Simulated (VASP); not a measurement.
# CsBr (Pm-3m) in VASP: relaxation of cell and atoms with PBEsol

Aim: the relaxation of cell and atoms of CsBr with PBEsol.

All numbers are computed with VASP 6.6.1; they aren't measurements. Logs are shortened: lines on timing, memory, paths and dates and some standing lists are left out, and cuts for length are marked.

## (1) The cell of the first run

Symmetry: Pm-3m, No. 221, cubic system. Conventional cell: a = 4.286 Å, b = 4.286 Å, c = 4.286 Å, α = 90.00°, β = 90.00°, γ = 90.00°. Within 4.9 Å of Cs (site symmetry m-3m) lie 8 Br at 3.71 Å and 6 Cs at 4.29 Å. Within 4.9 Å of Br (site symmetry m-3m) lie 8 Cs at 3.71 Å and 6 Br at 4.29 Å.

## (2) Relaxation of cell and atoms, PBEsol

Input file INCAR:

```
SYSTEM = CsBr
PREC = Accurate
ENCUT = 500
EDIFF = 1E-7
ISMEAR = 0
SIGMA = 0.02
LREAL = .False.
LASPH = .True.
NELM = 120
ALGO = Normal
ISIF = 3
LWAVE = .False.
LCHARG = .False.
GGA = PS
IBRION = 2
NSW = 100
EDIFFG = -0.005
GGA_COMPAT = .False.
NELMIN = 4
```

Input file KPOINTS:

```
Automatic mesh
0
Gamma
  6 6 6
  0 0 0
```

Input file POSCAR:

```
CsBr
1.0
    4.2860000000      0.0000000000      0.0000000000
    0.0000000000      4.2860000000      0.0000000000
    0.0000000000      0.0000000000      4.2860000000
Cs Br
1 1
Direct
    0.0000000000      0.0000000000      0.0000000000
    0.5000000000      0.5000000000      0.5000000000
```

Potentials or basis: VASP PAW PBE potentials, release 64 (Cs_sv, Br).

Run with:

```
$ cat potpaw_PBE.64/Cs_sv/POTCAR potpaw_PBE.64/Br/POTCAR > POTCAR
$ mpirun -np 1 vasp_std > vasp.out
```

OUTCAR:

```text
SYSTEM = CsBr
   PREC = Accurate
   ENCUT = 500
   EDIFF = 1E-7
   ISMEAR = 0
   LREAL = .False.
   LASPH = .True.
   NELM = 120
   ISIF = 3
   GGA = PS
   IBRION = 2
   NSW = 100
   EDIFFG = -0.005
   NELMIN = 4

 ion  position               nearest neighbor table
   1  0.000  0.000  0.000-
   2  0.500  0.500  0.500-

  LATTYP: Found a simple cubic cell.
 ALAT       =     4.2860000000

  Lattice vectors:

 A1 = (   4.2860000000,   0.0000000000,   0.0000000000)
 A2 = (   0.0000000000,   4.2860000000,   0.0000000000)
 A3 = (   0.0000000000,   0.0000000000,   4.2860000000)

Analysis of symmetry for initial positions (statically):
=====================================================================
 Subroutine PRICEL returns:
 Original cell was already a primitive cell.

 Routine SETGRP: Setting up the symmetry group for a
 simple cubic supercell.

 Subroutine GETGRP returns: Found 48 space group operations
 (whereof 48 operations were pure point group operations)
 out of a pool of 48 trial point group operations.

The static configuration has the point symmetry O_h .

Analysis of symmetry for dynamics (positions and initial velocities):
=====================================================================
 Subroutine PRICEL returns:
 Original cell was already a primitive cell.

 Routine SETGRP: Setting up the symmetry group for a
 simple cubic supercell.

 Subroutine GETGRP returns: Found 48 space group operations
 (whereof 48 operations were pure point group operations)
 out of a pool of 48 trial point group operations.

The dynamic configuration has the point symmetry O_h .

 Subroutine INISYM returns: Found 48 space group operations
 (whereof 48 operations are pure point group operations),
 and found     1 'primitive' translations

----------------------------------------------------------------------------------------

                                     Primitive cell

  volume of cell :      78.7329

  direct lattice vectors                    reciprocal lattice vectors
     4.286000000  0.000000000  0.000000000     0.233317779  0.000000000  0.000000000
     0.000000000  4.286000000  0.000000000     0.000000000  0.233317779  0.000000000
     0.000000000  0.000000000  4.286000000     0.000000000  0.000000000  0.233317779

  length of vectors
     4.286000000  4.286000000  4.286000000     0.233317779  0.233317779  0.233317779

  position of ions in fractional coordinates (direct lattice)
     0.000000000  0.000000000  0.000000000
     0.500000000  0.500000000  0.500000000

  ion indices of the primitive-cell ions
   primitive index   ion index
                 1           1
                 2           2

----------------------------------------------------------------------------------------

 KPOINTS: Automatic mesh

Automatic generation of k-mesh.
 Grid dimensions read from file:
 generate k-points for:    6    6    6

 Generating k-lattice:

  Cartesian coordinates                     Fractional coordinates (reciprocal lattice)
     0.038886296  0.000000000  0.000000000     0.166666667  0.000000000  0.000000000
     0.000000000  0.038886296  0.000000000     0.000000000  0.166666667  0.000000000
     0.000000000  0.000000000  0.038886296     0.000000000  0.000000000  0.166666667

  Length of vectors
     0.038886296  0.038886296  0.038886296

  Shift w.r.t. Gamma in fractional coordinates (k-lattice)
     0.000000000  0.000000000  0.000000000

 Subroutine IBZKPT returns following result:
 ===========================================

 Found     20 irreducible k-points:

 Following reciprocal coordinates:
            Coordinates               Weight
  0.000000  0.000000  0.000000      1.000000
  0.166667  0.000000  0.000000      6.000000
  0.333333  0.000000  0.000000      6.000000
  0.500000  0.000000  0.000000      3.000000
  0.166667  0.166667  0.000000     12.000000
  0.333333  0.166667  0.000000     24.000000
[... 12 lines left out ...]
  0.500000  0.500000  0.333333      6.000000
  0.500000  0.500000  0.500000      1.000000
   k-points           NKPTS =     20   k-points in BZ     NKDIM =     20   number of bands    NBANDS=     12
   number of dos      NEDOS =    301   number of ions     NIONS =      2
   total plane-waves  NPLWV =  32768
   dimension x,y,z NGX =    32 NGY =   32 NGZ =   32
   dimension x,y,z NGXF=    64 NGYF=   64 NGZF=   64
   ions per type =               1   1
   NGX,Y,Z   is equivalent  to a cutoff of  12.41, 12.41, 12.41 a.u.
   NGXF,Y,Z  is equivalent  to a cutoff of  24.82, 24.82, 24.82 a.u.
 SYSTEM =  CsBr
   PREC   = accura    normal or accurate (medium, high low for compatibility)
   ISTART =      0    job   : 0-new  1-cont  2-samecut
   ICHARG =      2    charge: 1-file 2-atom 10-const
   ISPIN  =      1    spin polarized calculation?
   LNONCOLLINEAR =      F non collinear calculations
   LSORBIT =      F    spin-orbit coupling
   LASPH  =      T    aspherical Exc in radial PAW
   ENCUT  =  500.0 eV  36.75 Ry    6.06 a.u.   7.81  7.81  7.81*2*pi/ulx,y,z
   NELM   =    120;   NELMIN=  4; NELMDL= -5     # of ELM steps
   EDIFF  = 0.1E-06   stopping-criterion for ELM
   LREAL  =      F    real-space projection
   EDIFFG = -.5E-02   stopping-criterion for IOM
   NSW    =    100    number of steps for IOM
   IBRION =      2    ionic relax: 0-MD 1-quasi-New 2-CG
   NFREE  =      1    steps in history (QN), initial steepest desc. (CG)
   ISIF   =      3    stress and relaxation
   ISYM   =      2    0-nonsym 1-usesym 2-fastsym
   POTIM  = 0.5000    time-step for ionic-motion
   TEBEG  =    0.0;   TEEND  =   0.0 temperature during run
   PSTRESS=    0.0 pullay stress
   NELECT =      16.0000    total number of electrons
   NUPDOWN=      -1.0000    fix difference up-down
   EMIN   =  10.00;   EMAX   =-10.00  energy-range for DOS
   EFERMI =   0.00;   METHOD = LEGACY
   ISMEAR =     0;   SIGMA  =   0.02  broadening in eV -4-tet -1-fermi 0-gaus
   EFERMI_NEDOS =   21; number of points for ismear=-14 and -15
   IALGO  =     38    algorithm
   IMIX   =      4    mixing-type and parameters
     AMIX     =   0.40;   BMIX     =  1.00
     AMIX_MAG =   1.60;   BMIX_MAG =  1.00
  volume/ion in A,a.u.               =      39.37       265.66
  Fermi-wavevector in a.u.,A,eV,Ry     =   0.962489  1.818841 12.604247  0.926386
  Thomas-Fermi vector in A             =   2.091953
   LORBIT       =      0    0 simple, 1 ext, 2 COOP (PROOUT), +10 PAW based schemes
   GGA     = PS    functional components
   LHFCALC =     F    Hartree Fock is set to
   AEXX    =    0.0000 exact exchange contribution
   IVDW    =     0    specifies the selected vdW correction
   LEPSILON=     F    determine dielectric tensor
   LRPA    =     F    only Hartree local field effects (RPA)
 conjugate gradient relaxation of ions
 non-spin polarized calculation
 Gauss-broadening in eV      SIGMA  =   0.02
  energy-cutoff  :      500.00
  volume of cell :       78.73
 maximum number of plane-waves:      2016
 NGX is ok and might be reduce to    32
   NGX = 15   NGY = 15   NGZ = 15

--------------------------------------- Ionic step        1  -------------------------------------------

 number of electron      15.9999999 magnetization

 Free energy of the ion-electron system (eV)
  ---------------------------------------------------
  ext. energy  EPLUGINS =         0.00000000
  ---------------------------------------------------
  free energy    TOTEN  =        -6.34476969 eV

  energy without entropy =       -6.34476969  energy(sigma->0) =       -6.34476969

------------------------ aborting loop because EDIFF is reached ----------------------------------------

  FORCE on cell =-STRESS in cart. coord.  units (eV):
  Direction    XX          YY          ZZ          XY          YZ          ZX
  --------------------------------------------------------------------------------------
  -------------------------------------------------------------------------------------
  Total       -0.1948363     -0.1948363     -0.1948363      0.0000000     -0.0000000      0.0000000
  in kB       -3.9648247     -3.9648247     -3.9648247      0.0000000     -0.0000000      0.0000000
  external PRESSURE =      -3.9648247 kB  Pullay stress =       0.0000000 kB

 VOLUME and BASIS-vectors are now :
 -----------------------------------------------------------------------------
  energy-cutoff  :      500.00
  volume of cell :       78.73
      direct lattice vectors                 reciprocal lattice vectors
     4.286000000  0.000000000  0.000000000     0.233317779  0.000000000  0.000000000
     0.000000000  4.286000000  0.000000000     0.000000000  0.233317779  0.000000000
     0.000000000  0.000000000  4.286000000     0.000000000  0.000000000  0.233317779
[... 73 lines left out ...]
 POSITION                                       TOTAL-FORCE (eV/Angst)
 -----------------------------------------------------------------------------------
      0.00000      0.00000      0.00000        -0.000000      0.000000      0.000000
      2.12488      2.12488      2.12488         0.000000     -0.000000      0.000000
 -----------------------------------------------------------------------------------
    total drift:                                0.000000      0.000000     -0.000000

  FREE ENERGIE OF THE ION-ELECTRON SYSTEM (eV)
  ---------------------------------------------------
  free  energy   TOTEN  =        -6.3474369019 eV

  energy  without entropy=       -6.3474369019  energy(sigma->0) =       -6.34743690

--------------------------------------- Ionic step        4  -------------------------------------------

 number of electron      15.9999996 magnetization

 Free energy of the ion-electron system (eV)
  ---------------------------------------------------
  ext. energy  EPLUGINS =         0.00000000
  ---------------------------------------------------
  free energy    TOTEN  =        -6.34744542 eV

  energy without entropy =       -6.34744542  energy(sigma->0) =       -6.34744542

 E-fermi :  -0.1210     XC(G=0):  -8.4008

 val. band max:       -0.2689774394   @ k =   0.0000   0.0000   0.0000
 cond. band min:       4.1538403229   @ k =   0.0000   0.0000   0.0000
 fundamental gap:      4.4228177622
 Fermi energy:        -0.1210054296

 k-point     1 :       0.0000    0.0000    0.0000
  band No.  band energies     occupation
      1     -19.9922      2.00000
      2     -12.6942      2.00000
      3      -6.5558      2.00000
      4      -6.5558      2.00000
      5      -6.5558      2.00000
      6      -0.2690      2.00000
      7      -0.2690      2.00000
      8      -0.2690      2.00000
      9       4.1538      0.00000
     10       4.4908      0.00000
     11       4.4908      0.00000
     12       8.9131      0.00000

 k-point     2 :       0.1667    0.0000    0.0000
  band No.  band energies     occupation
      1     -19.9769      2.00000
      2     -12.6995      2.00000
      3      -6.6707      2.00000
      4      -6.5260      2.00000
      5      -6.5260      2.00000
      6      -0.7190      2.00000
      7      -0.3279      2.00000
      8      -0.3279      2.00000
      9       4.6761      0.00000
     10       4.8423      0.00000
     11       5.1357      0.00000
     12       8.7535      0.00000
[... 290 lines left out ...]
 POSITION                                       TOTAL-FORCE (eV/Angst)
 -----------------------------------------------------------------------------------
      0.00000      0.00000      0.00000        -0.000000      0.000000      0.000000
      2.12387      2.12387      2.12387         0.000000     -0.000000      0.000000
 -----------------------------------------------------------------------------------
    total drift:                                0.000000      0.000000     -0.000000

  FREE ENERGIE OF THE ION-ELECTRON SYSTEM (eV)
  ---------------------------------------------------
  free  energy   TOTEN  =        -6.3474454182 eV

  energy  without entropy=       -6.3474454182  energy(sigma->0) =       -6.34744542

 reached required accuracy - stopping structural energy minimisation
```

Wall time 63 s (1 thread of AMD EPYC 7R13, shared host); peak memory 0.16 GiB.

Results:

- Free energy: -6.3474 eV
- Relaxed volume: 38.32 Å³/atom
- Relaxed cell: a = 4.248 Å, b = 4.248 Å, c = 4.248 Å, α = 90.00°, β = 90.00°, γ = 90.00°
- Space group after relaxing (to 0.1 Å): Pm-3m (No. 221)
- Energy gained by relaxing: 1.3 meV/atom
- Ionic steps: 4
- Pressure after relaxing: 0.0 GPa
- Band gap on the k mesh: 4.42 eV

The path:
```csv
step,energy change (eV),largest force (eV/Å),pressure (GPa),volume (Å³)
1,0.0000,0.0000,-0.40,78.73
2,-0.0021,0.0000,-0.19,77.63
3,-0.0027,0.0000,-0.02,76.75
4,-0.0027,0.0000,0.00,76.64
```

Final structure:
```cif
data_structure
_symmetry_space_group_name_H-M 'P 1'
_symmetry_Int_Tables_number 1
_cell_length_a 4.2477
_cell_length_b 4.2477
_cell_length_c 4.2477
_cell_angle_alpha 90.000
_cell_angle_beta 90.000
_cell_angle_gamma 90.000
_cell_volume 76.64
loop_
_atom_site_label
_atom_site_type_symbol
_atom_site_fract_x
_atom_site_fract_y
_atom_site_fract_z
_atom_site_occupancy
Cs1 Cs 0.00000 0.00000 0.00000 1
Br1 Br 0.50000 0.50000 0.50000 1
```

Caveat: the PAW data sets were made with another functional, which shifts forces and pressure a little; spin-orbit coupling is left out, which moves the levels of the heavy elements.
